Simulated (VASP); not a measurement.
## InSe: electric field gradients with PBEsol

InSe:

```
In Se
1.0
     5.83708   -1.96698    0.05719
     5.89873    2.14302    0.11884
    -1.53456    0.04086    4.29967
In Se
2 2
Direct
  0.88400 0.88400 0.00500
  0.11600 0.11600 0.99500
  0.66000 0.66000 0.64200
  0.34000 0.34000 0.35800
```

This cell differs from its parent crystal: equal xy, yz and zx shear strains of +3 %.

* Program: VASP 6.6.1
* Task: electric field gradients
* Functional: PBEsol
* Potentials or basis: VASP PAW PBE potentials, release 64 (In_d, Se)
* Cutoff: 520 eV
* k mesh: 7 × 7 × 6
* Occupations: fermi-dirac, width 0.02 eV
* Spin: no spin polarisation
* Dipole correction: no
* Further INCAR settings: ALGO = Normal; EDIFF = 1e-08; NBANDS = 27

```json
{
  "Pressure": "-0.3 GPa",
  "Largest force": "0.508 eV/Å",
  "Band gap on the k mesh": "0.75 eV (least direct gap 1.15 eV)",
  "Largest electric field gradient by atom": "In -169.6; Se +67.8 V/Å²"
}
```

Forces in eV/Å, atoms in the order of the input:
```
In  -0.289  0.037  0.380
In   0.289 -0.037 -0.380
Se  -0.484  0.125  0.085
Se   0.484 -0.125 -0.085
```

Stress tensor (GPa, compression positive):
```
 1.30 -0.48  0.75
-0.48 -1.10 -0.57
 0.75 -0.57 -1.16
```

Levels at points of the mesh, in eV from the valence-band top:
```tsv
k point	band 16	band 17	band 18	band 19	band 20	band 21	band 22	band 23
(0.00, 0.00, 0.00)	-2.77	-2.37	-1.82	-1.24	2.64	3.38	4.24	4.65
(0.00, 0.00, 0.50)	-1.72	-1.63	-1.27	-0.35	0.97	2.13	3.28	3.38
```

Electric field gradients, principal values (V/Å²):
```csv
atom,least,middle,greatest (by size)
1 In,82.762,86.848,-169.610
2 In,82.762,86.848,-169.610
3 Se,-18.270,-49.491,67.761
4 Se,-18.270,-49.491,67.761
```

It took 12 min on 1 thread of Intel Xeon 8481C, with other jobs on the host, peak memory 0.53 GiB.

Caveat: the cell differs from its parent crystal (equal xy, yz and zx shear strains of +3 %); without QUAD_EFG the Cq values of the log hold for a quadrupole moment of 1 mb, not for the nuclei; the PAW data sets were made with another functional, which shifts forces and pressure a little; spin-orbit coupling is left out, which moves the levels of the heavy elements. A k mesh can miss the band edges.
